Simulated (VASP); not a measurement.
Input of a VASP 6.6.1 run:

Contents of POSCAR:

```
ZrC
1.0
    0.0000000000      2.3650000000      2.3650000000
    2.3650000000      0.0000000000      2.3650000000
    2.3650000000      2.3650000000      0.0000000000
Zr C
1 1
Direct
    0.5000000000      0.5000000000      0.5000000000
    0.0000000000      0.0000000000      0.0000000000
```

File INCAR.step1:

```
SYSTEM = ZrC
  PREC = Accurate
  ENCUT = 600
  ISMEAR = -1
  SIGMA = 0.1
  LREAL = .FALSE.
  LASPH = .TRUE.
  NELM = 100
  GGA = PE
  ALGO = Normal
  EDIFF = 1E-4
  LWAVE = .TRUE.
  LCHARG = .FALSE.
```

File INCAR.step2:

```
SYSTEM = ZrC
  PREC = Accurate
  ENCUT = 600
  EDIFF = 1E-6
  ISMEAR = -1
  SIGMA = 0.1
  LREAL = .FALSE.
  LASPH = .TRUE.
  NELM = 100
  ALGO = Normal
  ISIF = 3
  LWAVE = .FALSE.
  LCHARG = .FALSE.
  METAGGA = R2SCAN
  LMIXTAU = .TRUE.
  IBRION = 2
  NSW = 100
  EDIFFG = -0.002
  ISTART = 1
```

File KPOINTS:

```
Automatic mesh
0
G
  14 14 14
  0 0 0
```

Potentials or basis: VASP PAW PBE potentials, release 64 (Zr_sv, C).

Command:

```sh
$ cat potpaw_PBE.64/Zr_sv/POTCAR potpaw_PBE.64/C/POTCAR > POTCAR
$ cp INCAR.step1 INCAR
$ mpirun -np 1 vasp_std > vasp.out
$ cp INCAR.step2 INCAR
$ mpirun -np 1 vasp_std > vasp.out
```

Task: What does it give for the relaxed volume?

Result: 13.08 Å³/atom.

Task: Predict the band gap on the k mesh.

Result: Zero (bands 8 and 9 overlap by 1.31 eV).

Task: Predict the relaxed cell.

Result: a = 3.332 Å, b = 3.332 Å, c = 3.332 Å, α = 60.00°, β = 60.00°, γ = 60.00°.

Task: What does it give for the space group after relaxing (to 0.1 Å)?

Result: Fm-3m (No. 225).

Final structure:
```xyz
2
Lattice="0.0000 2.3562 2.3562 2.3562 0.0000 2.3562 2.3562 2.3562 0.0000" Properties=species:S:1:pos:R:3 pbc="T T T"
Zr    2.3562    2.3562    2.3562
C     0.0000    0.0000    0.0000
```

Caveat: the PAW data sets were made with another functional, which shifts forces and pressure a little.

Time and hardware: the r2SCAN cell relaxation behind this (2 atoms in its input) needed 4.4 min of wall time on one MPI rank of AMD EPYC 9R45 (Zen 5). The host was shared with other jobs, which can slow a run.
